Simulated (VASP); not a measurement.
The system is BaCoO3.

```xyz
10
Lattice="5.5900 0.0000 0.0000 -2.7950 4.8411 0.0000 0.0000 0.0000 4.8200" Properties=species:S:1:pos:R:3 pbc="T T T"
Ba    2.7950    1.6137    3.6150
Ba    0.0000    3.2274    1.2050
Co    0.0000    0.0000    2.4100
Co    0.0000    0.0000    0.0000
O     1.3975    4.0342    3.6150
O     4.1925    0.8069    1.2050
O     0.0000    1.6137    3.6150
O     1.3975    0.8069    1.2050
O    -1.3975    4.0342    3.6150
O     2.7950    3.2274    1.2050
```

Base run:

- Program: VASP 6.6.1
- Functional: PBEsol
- Potentials or basis: VASP PAW PBE potentials, release 64 (Ba_sv, Co_sv, O)
- Cutoff: 700 eV
- k mesh: 5 × 5 × 5
- Occupations: fermi-dirac, width 0.05 eV
- Spin: collinear spin, ferromagnetic start
- Starting moments: [0.0, 0.0, 2.5, 2.5, 0.0, 0.0, 0.0, 0.0, 0.0, 0.0] μB
- Fixed moment: 5 μB

Its results: pressure -9.0 GPa; site moments Ba +0.02; Co +1.79; O +0.18 μB; largest force 2.324 eV/Å.

The run is repeated on the same cell with these changes: fixed moment from 5 μB to 8 μB; moments at the start from [0.0, 0.0, 2.5, 2.5, 0.0, 0.0, 0.0, 0.0, to [0.0, 0.0, 4.0, 4.0, 0.0, 0.0, 0.0, 0.0,. What comes out?

Pressure -4.0 GPa; site moments Ba +0.03; Co +2.55; O +0.38 μB; largest force 1.566 eV/Å.

Caveats: the cell stands under tension; the PAW data sets were made with another functional, which shifts forces and pressure a little; the total moment is fixed, so each spin has its own Fermi level and the state may be an excited one.

Time and hardware: of two timed runs behind this (PBEsol single point; inputs of 10 atoms), the shorter took 5.6 min of wall time and the longer 8.6 min, on one MPI rank of Intel Xeon 6975P-C (Granite Rapids) or Intel Xeon Platinum 8559C (Emerald Rapids). Launch command: `mpirun -np 1 vasp_std > vasp.out`. The hosts were shared with other jobs.
